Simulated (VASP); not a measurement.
A run of VASP 6.6.1 is set up as follows.

The input POSCAR:

```
Cr
1.0
   -1.4162783789      1.4162783789      1.4162783789
    1.4162783789     -1.4162783789      1.4162783789
    1.4162783789      1.4162783789     -1.4162783789
Cr
1
Direct
    0.0000000000      0.0000000000      0.0000000000
```

The input INCAR.step1:

```
PREC = Accurate
ENCUT = 520
ISMEAR = 0
SIGMA = 0.1
LREAL = False
LASPH = True
NELM = 60
NBANDS = 12
GGA = PE
ALGO = Normal
EDIFF = 1E-4
LWAVE = True
LCHARG = False
```

The input INCAR.step2:

```
PREC = Accurate
ENCUT = 520
EDIFF = 1E-6
ISMEAR = 0
SIGMA = 0.1
LREAL = False
LASPH = True
NELM = 60
ALGO = Normal
ISIF = 2
LWAVE = False
LCHARG = False
METAGGA = R2SCAN
LMIXTAU = True
NBANDS = 12
ISTART = 1
```

File KPOINTS:

```
regular mesh
0
Gamma
  10 10 10
```

Potentials or basis: VASP PAW PBE potentials, release 64 (Cr_pv).

Launch:

```console
$ cat potpaw_PBE.64/Cr_pv/POTCAR > POTCAR
$ cp INCAR.step1 INCAR
$ mpirun -np 1 vasp_std > vasp.out
$ cp INCAR.step2 INCAR
$ mpirun -np 1 vasp_std > vasp.out
```

(1) What does it give for the band gap on the k mesh?

(2) Predict the pressure.

Answers

(1) zero (band 6 reaches 13.67 eV, above the bottom of band 7 at 10.14 eV).

(2) 0.4 GPa.

Caveat: the PAW data sets were made with another functional, which shifts forces and pressure a little; the run has no spin polarisation.

The r2SCAN single point behind this took 20 s on one MPI rank of Intel Xeon 6975P-C. The host was shared, so the time is rough.
